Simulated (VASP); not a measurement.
# Cr (R-3m) in VASP: a series of runs

Runs on Cr. Level: PBE. Tasks: relaxation of cell and atoms, single point.

Program: VASP 6.6.1. These are calculated values, not measurements. Logs are shortened: lines on timing, memory, paths and dates and some standing lists are left out, and cuts for length are marked.

**1. The cell of the first run**

The structure is trigonal, space group R-3m (No. 166). Conventional cell: a = 3.242 Å, b = 3.242 Å, c = 9.017 Å, α = 90.00°, β = 90.00°, γ = 120.00°. Cr (site symmetry 3m) has 6 Cr at 2.17 to 2.67 Å within 2.9 Å.

**2. Relaxation of cell and atoms, PBE**

INCAR reads:

```
  PREC = Accurate
  ENCUT = 600
  EDIFF = 1E-6
  ISMEAR = 0
  SIGMA = 0.1
  LREAL = False
  LASPH = True
  NELM = 80
  ALGO = Fast
  ISIF = 3
  LWAVE = False
  LCHARG = False
  GGA = PE
  IBRION = 2
  NSW = 90
  EDIFFG = -0.04
```

KPOINTS reads:

```
regular mesh
0
Gamma
  6 6 6
```

POSCAR reads:

```
Cr
1.0
    1.6208242043      0.9357832907      3.0056241614
   -1.6208242043      0.9357832907      3.0056241614
    0.0000000000     -1.8715665814      3.0056241614
Cr
2
Direct
    0.2275400000      0.2275400000      0.2275400000
    0.7724600000      0.7724600000      0.7724600000
```

Potentials or basis: VASP PAW PBE potentials, release 64 (Cr_pv).

Launch:

```
$ cat potpaw_PBE.64/Cr_pv/POTCAR > POTCAR
$ mpirun -np 1 vasp_std > vasp.out
```

OUTCAR:

```text
PREC = Accurate
   ENCUT = 600
   EDIFF = 1E-6
   ISMEAR = 0
   LREAL = False
   LASPH = True
   NELM = 80
   ISIF = 3
   GGA = PE
   IBRION = 2
   NSW = 90
   EDIFFG = -0.04

 ion  position               nearest neighbor table
   1  0.228  0.228  0.228-   2 2.17   2 2.17   2 2.17   2 2.67   2 2.67   2 2.67
   2  0.772  0.772  0.772-   1 2.17   1 2.17   1 2.17   1 2.67   1 2.67   1 2.67

  LATTYP: Found a trigonal (rhomboedric) cell.
 ALAT       =     3.5406973985
 COS(alpha) =     0.5808936906

  Lattice vectors:

 A1 = (   1.6208242043,   0.9357832907,   3.0056241614)
 A2 = (  -1.6208242043,   0.9357832907,   3.0056241614)
 A3 = (   0.0000000000,  -1.8715665814,   3.0056241614)

Analysis of symmetry for initial positions (statically):
=====================================================================
 Subroutine PRICEL returns:
 Original cell was already a primitive cell.

 Routine SETGRP: Setting up the symmetry group for a
 trigonal (rhombohedral) supercell.

 Subroutine GETGRP returns: Found 12 space group operations
 (whereof 12 operations were pure point group operations)
 out of a pool of 12 trial point group operations.

The static configuration has the point symmetry D_3d.

Analysis of symmetry for dynamics (positions and initial velocities):
=====================================================================
 Subroutine PRICEL returns:
 Original cell was already a primitive cell.

 Routine SETGRP: Setting up the symmetry group for a
 trigonal (rhombohedral) supercell.

 Subroutine GETGRP returns: Found 12 space group operations
 (whereof 12 operations were pure point group operations)
 out of a pool of 12 trial point group operations.

The dynamic configuration has the point symmetry D_3d.

 Subroutine INISYM returns: Found 12 space group operations
 (whereof 12 operations are pure point group operations),
 and found     1 'primitive' translations

----------------------------------------------------------------------------------------

                                     Primitive cell

  volume of cell :      27.3525

  direct lattice vectors                    reciprocal lattice vectors
     1.620824204  0.935783291  3.005624161     0.308485028  0.178103914  0.110903199
    -1.620824204  0.935783291  3.005624161    -0.308485028  0.178103914  0.110903199
     0.000000000 -1.871566581  3.005624161     0.000000000 -0.356207828  0.110903199

  length of vectors
     3.540697399  3.540697399  3.540697399     0.373073098  0.373073098  0.373073098

  position of ions in fractional coordinates (direct lattice)
     0.227540000  0.227540000  0.227540000
     0.772460000  0.772460000  0.772460000

  ion indices of the primitive-cell ions
   primitive index   ion index
                 1           1
                 2           2

----------------------------------------------------------------------------------------

 KPOINTS: regular mesh

Automatic generation of k-mesh.
 Grid dimensions read from file:
 generate k-points for:    6    6    6

 Generating k-lattice:

  Cartesian coordinates                     Fractional coordinates (reciprocal lattice)
     0.051414171  0.029683986  0.018483866     0.166666667  0.000000000  0.000000000
    -0.051414171  0.029683986  0.018483866     0.000000000  0.166666667  0.000000000
     0.000000000 -0.059367971  0.018483866     0.000000000  0.000000000  0.166666667

  Length of vectors
     0.062178850  0.062178850  0.062178850

  Shift w.r.t. Gamma in fractional coordinates (k-lattice)
     0.000000000  0.000000000  0.000000000

 Subroutine IBZKPT returns following result:
 ===========================================

 Found     32 irreducible k-points:

 Following reciprocal coordinates:
            Coordinates               Weight
  0.000000  0.000000  0.000000      1.000000
  0.166667 -0.000000  0.000000      6.000000
  0.333333 -0.000000 -0.000000      6.000000
  0.500000 -0.000000 -0.000000      3.000000
  0.166667  0.166667  0.000000      6.000000
  0.333333  0.166667  0.000000     12.000000
[... 16 lines left out ...]
  0.500000  0.500000  0.166667      6.000000
 -0.333333  0.500000  0.166667     12.000000
 [... further k-points ...]
   k-points           NKPTS =     32   k-points in BZ     NKDIM =     32   number of bands    NBANDS=     16
   number of dos      NEDOS =    301   number of ions     NIONS =      2
   total plane-waves  NPLWV =  21952
   dimension x,y,z NGX =    28 NGY =   28 NGZ =   28
   dimension x,y,z NGXF=    56 NGYF=   56 NGZF=   56
   ions per type =               2
   NGX,Y,Z   is equivalent  to a cutoff of  13.15, 13.15, 13.15 a.u.
   NGXF,Y,Z  is equivalent  to a cutoff of  26.29, 26.29, 26.29 a.u.
 SYSTEM =  unknown system
   PREC   = accura    normal or accurate (medium, high low for compatibility)
   ISTART =      0    job   : 0-new  1-cont  2-samecut
   ICHARG =      2    charge: 1-file 2-atom 10-const
   ISPIN  =      1    spin polarized calculation?
   LNONCOLLINEAR =      F non collinear calculations
   LSORBIT =      F    spin-orbit coupling
   LASPH  =      T    aspherical Exc in radial PAW
   ENCUT  =  600.0 eV  44.10 Ry    6.64 a.u.   7.07  7.07  7.07*2*pi/ulx,y,z
   NELM   =     80;   NELMIN=  2; NELMDL= -5     # of ELM steps
   EDIFF  = 0.1E-05   stopping-criterion for ELM
   LREAL  =      F    real-space projection
   EDIFFG = -.4E-01   stopping-criterion for IOM
   NSW    =     90    number of steps for IOM
   IBRION =      2    ionic relax: 0-MD 1-quasi-New 2-CG
   NFREE  =      1    steps in history (QN), initial steepest desc. (CG)
   ISIF   =      3    stress and relaxation
   ISYM   =      2    0-nonsym 1-usesym 2-fastsym
   POTIM  = 0.5000    time-step for ionic-motion
   TEBEG  =    0.0;   TEEND  =   0.0 temperature during run
   PSTRESS=    0.0 pullay stress
   NELECT =      24.0000    total number of electrons
   NUPDOWN=      -1.0000    fix difference up-down
   EMIN   =  10.00;   EMAX   =-10.00  energy-range for DOS
   EFERMI =   0.00;   METHOD = LEGACY
   ISMEAR =     0;   SIGMA  =   0.10  broadening in eV -4-tet -1-fermi 0-gaus
   EFERMI_NEDOS =   21; number of points for ismear=-14 and -15
   IALGO  =     68    algorithm
   IMIX   =      4    mixing-type and parameters
     AMIX     =   0.40;   BMIX     =  1.00
     AMIX_MAG =   1.60;   BMIX_MAG =  1.00
  volume/ion in A,a.u.               =      13.68        92.29
  Fermi-wavevector in a.u.,A,eV,Ry     =   1.567279  2.961727 33.420837  2.456362
  Thomas-Fermi vector in A             =   2.669482
   LORBIT       =      0    0 simple, 1 ext, 2 COOP (PROOUT), +10 PAW based schemes
   GGA     = PE    functional components
   LHFCALC =     F    Hartree Fock is set to
   AEXX    =    0.0000 exact exchange contribution
   IVDW    =     0    specifies the selected vdW correction
   LEPSILON=     F    determine dielectric tensor
   LRPA    =     F    only Hartree local field effects (RPA)
 conjugate gradient relaxation of ions
 non-spin polarized calculation
 RMM-DIIS sequential band-by-band and
 Gauss-broadening in eV      SIGMA  =   0.10
  energy-cutoff  :      600.00
  volume of cell :       27.35
 maximum number of plane-waves:       931
   NGX = 15   NGY = 15   NGZ = 15

--------------------------------------- Ionic step        1  -------------------------------------------

 number of electron      24.0000001 magnetization

 Free energy of the ion-electron system (eV)
  ---------------------------------------------------
  ext. energy  EPLUGINS =         0.00000000
  ---------------------------------------------------
  free energy    TOTEN  =       -16.67642721 eV

  energy without entropy =      -16.66076395  energy(sigma->0) =      -16.66859558

------------------------ aborting loop because EDIFF is reached ----------------------------------------

  FORCE on cell =-STRESS in cart. coord.  units (eV):
  Direction    XX          YY          ZZ          XY          YZ          ZX
  --------------------------------------------------------------------------------------
  -------------------------------------------------------------------------------------
  Total       -1.0390911     -1.0390911      1.4686697     -0.0000000      0.0000000      0.0000000
  in kB      -60.8649269    -60.8649269     86.0275582     -0.0000000      0.0000000      0.0000000
  external PRESSURE =     -11.9007652 kB  Pullay stress =       0.0000000 kB
[... 89 lines left out ...]
  FREE ENERGIE OF THE ION-ELECTRON SYSTEM (eV)
  ---------------------------------------------------
  free  energy   TOTEN  =       -17.4767233097 eV

  energy  without entropy=      -17.4634553048  energy(sigma->0) =      -17.47008931

 E-fermi :   9.2628     XC(G=0): -12.7837

 val. band max:        9.2512505899   @ k =   0.5000   0.3333   0.1667
 cond. band min:       9.4319564932   @ k =   0.5000   0.1667  -0.0000
 fundamental gap:      0.1807059033
 Fermi energy:         9.2627759145

 k-point     1 :       0.0000    0.0000    0.0000
  band No.  band energies     occupation
      1     -34.2100      2.00000
      2     -33.9482      2.00000
      3     -33.9482      2.00000
      4     -33.4515      2.00000
      5     -33.4515      2.00000
      6     -33.3146      2.00000
[... 433 lines left out ...]
      3     -33.9709      2.00000
      4     -33.5232      2.00000
      5     -33.3256      2.00000
      6     -33.3029      2.00000
[... 8 lines left out ...]
     15      10.5458      0.00000
     16      11.0003      0.00000

 [... further k-points ...]

[... ionic steps 4 to 17 ...]

--------------------------------------- Ionic step       18  -------------------------------------------

 number of electron      23.9999999 magnetization

------------------------ aborting loop because EDIFF is reached ----------------------------------------
[... 67 lines left out ...]
--------------------------------------- Ionic step       20  -------------------------------------------

 number of electron      23.9999999 magnetization

 Free energy of the ion-electron system (eV)
  ---------------------------------------------------
  ext. energy  EPLUGINS =         0.00000000
  ---------------------------------------------------
  free energy    TOTEN  =       -18.36536013 eV

  energy without entropy =      -18.35613864  energy(sigma->0) =      -18.36074939

 E-fermi :  10.6685     XC(G=0): -13.4997

 val. band max:       10.5816919077   @ k =   0.5000   0.3333   0.3333
 cond. band min:      10.6935659447   @ k =   0.5000   0.5000   0.3333
 fundamental gap:      0.1118740370
 Fermi energy:        10.6684936035

 k-point     1 :       0.0000    0.0000    0.0000
  band No.  band energies     occupation
      1     -32.9275      2.00000
      2     -32.2589      2.00000
      3     -32.2589      2.00000
      4     -32.0195      2.00000
      5     -32.0195      2.00000
      6     -31.8068      2.00000
[... 433 lines left out ...]
      3     -32.4081      2.00000
      4     -32.1730      2.00000
      5     -32.0538      2.00000
      6     -31.9968      2.00000
[... 8 lines left out ...]
     15      12.8164      0.00000
     16      12.9289      0.00000

 [... further k-points ...]

------------------------ aborting loop because EDIFF is reached ----------------------------------------

  FORCE on cell =-STRESS in cart. coord.  units (eV):
  Direction    XX          YY          ZZ          XY          YZ          ZX
  --------------------------------------------------------------------------------------
  -------------------------------------------------------------------------------------
  Total        0.0732521      0.0732521      0.0421422     -0.0000000      0.0000000      0.0000000
  in kB        4.9588774      4.9588774      2.8528612     -0.0000000      0.0000000      0.0000000
  external PRESSURE =       4.2568720 kB  Pullay stress =       0.0000000 kB
[... 17 lines left out ...]
  FREE ENERGIE OF THE ION-ELECTRON SYSTEM (eV)
  ---------------------------------------------------
  free  energy   TOTEN  =       -18.3653601308 eV

  energy  without entropy=      -18.3561386414  energy(sigma->0) =      -18.36074939

 reached required accuracy - stopping structural energy minimisation
```

It took 5.2 min on 1 thread of Intel Xeon Platinum 8488C (Sapphire Rapids), shared host; peak memory 0.17 GiB.

What came out:

```yaml
Free_energy: -18.3654 eV
Relaxed_volume: 11.83 Å³/atom
Relaxed_cell: a = 4.062 Å, b = 4.062 Å, c = 4.062 Å, α = 38.81°, β = 38.81°, γ = 38.81°
Space_group_after_relaxing_to_0.05_Å: R-3m (No. 166)
Energy_gained_by_relaxing: 844.5 meV/atom
Ionic_steps: 20
Pressure_after_relaxing: 0.4 GPa
Band_gap_on_the_k_mesh: zero (band 12 reaches 11.02 eV, above the bottom of band 13 at 10.18 eV)
```

Forces on the atoms (eV/Å):
```
Cr   0.000  0.000  0.002
Cr   0.000  0.000 -0.002
```

The path:
| step | energy change (eV) | largest force (eV/Å) | pressure (GPa) | volume (Å³) |
| --- | --- | --- | --- | --- |
| 1 | 0.0000 | 2.9601 | -1.19 | 27.35 |
| 2 | -0.6382 | 0.4235 | -11.31 | 26.92 |
| 3 | -0.8003 | 0.0353 | -11.98 | 26.61 |
| 4 | -0.4241 | 4.1129 | 6.74 | 25.92 |
| 5 | -0.8367 | 0.5475 | -10.74 | 26.49 |
| 6 | -1.0816 | 3.1382 | 22.15 | 22.97 |
| 7 | -1.1329 | 2.2086 | 10.12 | 23.90 |
| 8 | -1.4714 | 1.9550 | 10.31 | 23.43 |
| 9 | -1.4921 | 1.6170 | 12.72 | 23.00 |
| 10 | -1.5241 | 1.6214 | 11.54 | 23.16 |
| 11 | -1.6291 | 0.6451 | -5.83 | 24.58 |
| 12 | -1.6291 | 0.6631 | -5.63 | 24.55 |
| 13 | -1.6666 | 0.4114 | -2.98 | 24.11 |
| 14 | -1.6827 | 0.1177 | 1.91 | 23.55 |
| 15 | -1.6828 | 0.1395 | 1.47 | 23.59 |
| 16 | -1.6881 | 0.0469 | 0.01 | 23.70 |
| 17 | -1.6887 | 0.0175 | -0.59 | 23.75 |
| 18 | -1.6888 | 0.0115 | -0.64 | 23.76 |
| 19 | -1.6888 | 0.0101 | -0.63 | 23.76 |
| 20 | -1.6889 | 0.0020 | 0.43 | 23.67 |

Final structure:
```xyz
2
Lattice="1.3496 0.7792 3.7510 -1.3496 0.7792 3.7510 0.0000 -1.5584 3.7510" Properties=species:S:1:pos:R:3 pbc="T T T"
Cr    0.0000    0.0000    2.8133
Cr    0.0000    0.0000    8.4398
```

Levels at points of the mesh, in eV from the Fermi level:
```tsv
k point	band 8	band 9	band 10	band 11	band 12	band 13	band 14	band 15	band 16
(0.00, 0.00, 0.00)	-4.22	-1.53	-1.53	-1.30	-1.30	0.54	1.29	1.29	2.71
(0.50, 0.00, 0.00)	-3.29	-2.23	-2.23	-0.79	-0.79	0.17	0.17	1.84	1.84
(0.50, 0.50, 0.00)	-4.15	-3.52	-1.66	0.03	0.35	1.66	1.94	2.40	2.41
(0.50, 0.50, 0.50)	-5.17	-0.59	-0.59	-0.48	-0.48	-0.48	-0.48	0.76	0.76
```

Caveat: the k points lie up to 0.46 Å⁻¹ apart in the final cell; the run has no spin polarisation. Spin polarisation is off, so any magnetic state and its effect on volume and gap are missing.

**3. Single point, PBE**

This run uses another cell than the first one: it holds 1 atom, not 2.

INCAR reads:

```
PREC = Accurate
ENCUT = 520
EDIFF = 1E-7
ISMEAR = 0
SIGMA = 0.1
LREAL = False
LASPH = True
NELM = 100
ALGO = Fast
ISIF = 2
LWAVE = False
LCHARG = False
GGA = PE
NBANDS = 12
```

KPOINTS reads:

```
regular mesh
0
Gamma
  27 27 27
```

POSCAR reads:

```
Cr
1.0
    1.3515496647      0.7803175627      1.8830065864
   -1.3515496647      0.7803175627      1.8830065864
    0.0000000000     -1.5606351255      1.8830065864
Cr
1
Direct
    0.5000000000      0.5000000000      0.5000000000
```

Potentials or basis: VASP PAW PBE potentials, release 64 (Cr_pv).

Launch:

```
$ cat potpaw_PBE.64/Cr_pv/POTCAR > POTCAR
$ mpirun -np 1 vasp_std > vasp.out
```

Wall time 2.1 min (1 thread of Intel Xeon Platinum 8488C (Sapphire Rapids), shared host); peak memory 0.35 GiB.

The run converged. Its results:

- Free energy: -9.1790 eV
- Pressure: -0.4 GPa
- Band gap on the k mesh: zero (band 6 reaches 12.47 eV, above the bottom of band 7 at 9.83 eV)

Stress tensor (GPa, compression positive):
```
-0.30  0.00  0.00
 0.00 -0.30  0.00
 0.00  0.00 -0.71
```

Levels at points of the mesh, in eV from the Fermi level:
```
           k point  band 3  band 4  band 5  band 6  band 7  band 8  band 9  band 10
(0.00, 0.00, 0.00)  -42.42   -7.62   -1.41   -1.41    0.60    1.36    1.36     7.33
```

Caveat: the run has no spin polarisation. Spin polarisation is off, so any magnetic state and its effect on volume and gap are missing.

**4. Relaxation of cell and atoms, PBE**

This run uses another cell than the first one: it holds 1 atom, not 2.

INCAR reads:

```
SYSTEM = Cr
PREC = Accurate
ENCUT = 600
EDIFF = 1E-7
ISMEAR = 0
SIGMA = 0.1
LREAL = .FALSE.
LASPH = .TRUE.
NELM = 80
ALGO = Fast
ISIF = 3
LWAVE = .FALSE.
LCHARG = .FALSE.
GGA = PE
IBRION = 2
NSW = 100
EDIFFG = -0.01
```

KPOINTS reads:

```
regular mesh
0
G
  27 27 27
  0 0 0
```

POSCAR is that of step 3.

Launch:

```
$ cat potpaw_PBE.64/Cr_pv/POTCAR > POTCAR
$ mpirun -np 1 vasp_std > vasp.out
```

Wall time 11 min (1 thread of Oxide Virtual Turin-like, shared host); peak memory 0.35 GiB.

The run converged. Its results:

```yaml
Free_energy: -9.1789 eV
Relaxed_volume: 11.89 Å³/atom
Relaxed_cell: a = 2.444 Å, b = 2.444 Å, c = 2.444 Å, α = 67.12°, β = 67.12°, γ = 67.12°
Space_group_after_relaxing_to_0.05_Å: R-3m (No. 166)
Energy_gained_by_relaxing: 0.0 meV/atom
Ionic_steps: 3
Pressure_after_relaxing: 0.0 GPa
Band_gap_on_the_k_mesh: zero (band 6 reaches 12.50 eV, above the bottom of band 7 at 9.85 eV)
```

Stress tensor (GPa, compression positive):
```
 0.11  0.00  0.00
 0.00  0.11  0.00
 0.00  0.00 -0.12
```

Final structure:
```cif
data_structure
_symmetry_space_group_name_H-M 'P 1'
_symmetry_Int_Tables_number 1
_cell_length_a 2.4436
_cell_length_b 2.4436
_cell_length_c 2.4436
_cell_angle_alpha 67.122
_cell_angle_beta 67.122
_cell_angle_gamma 67.122
_cell_volume 11.89
loop_
_atom_site_label
_atom_site_type_symbol
_atom_site_fract_x
_atom_site_fract_y
_atom_site_fract_z
_atom_site_occupancy
Cr1 Cr 0.50000 0.50000 0.50000 1
```

Levels at points of the mesh, in eV from the Fermi level:
```
           k point  band 2  band 3  band 4  band 5  band 6  band 7  band 8  band 9  band 10
(0.00, 0.00, 0.00)  -42.61  -42.42   -7.63   -1.42   -1.42    0.60    1.36    1.36     7.34
```

Caveat: the run has no spin polarisation. Spin polarisation is off, so any magnetic state and its effect on volume and gap are missing.

**5. Overview**

| task | cell | k mesh | cutoff (eV) | gap on the mesh (eV) | pressure (GPa) | relaxed volume (Å³/atom) |
| --- | --- | --- | --- | --- | --- | --- |
| relaxation of cell and atoms | relaxed from a = 3.541 Å, angles 54.5°, 2 atoms | 6 × 6 × 6 | 600 | none | 0.4 | 11.83 |
| single point | a = 2.446 Å, angles 67.1°, 1 atom | 27 × 27 × 27 | 520 | none | -0.4 | - |
| relaxation of cell and atoms | relaxed from a = 2.446 Å, angles 67.1°, 1 atom | 27 × 27 × 27 | 600 | none | 0.0 | 11.89 |

Alike in all rows: level PBE; potentials or basis VASP PAW PBE potentials, release 64 (Cr_pv); no spin polarisation; smearing gaussian 0.1 eV.

Caveats: some runs use coarse meshes; the run has no spin polarisation.

Total energies depend on the potentials used, so only differences within one code and one set of settings carry meaning.
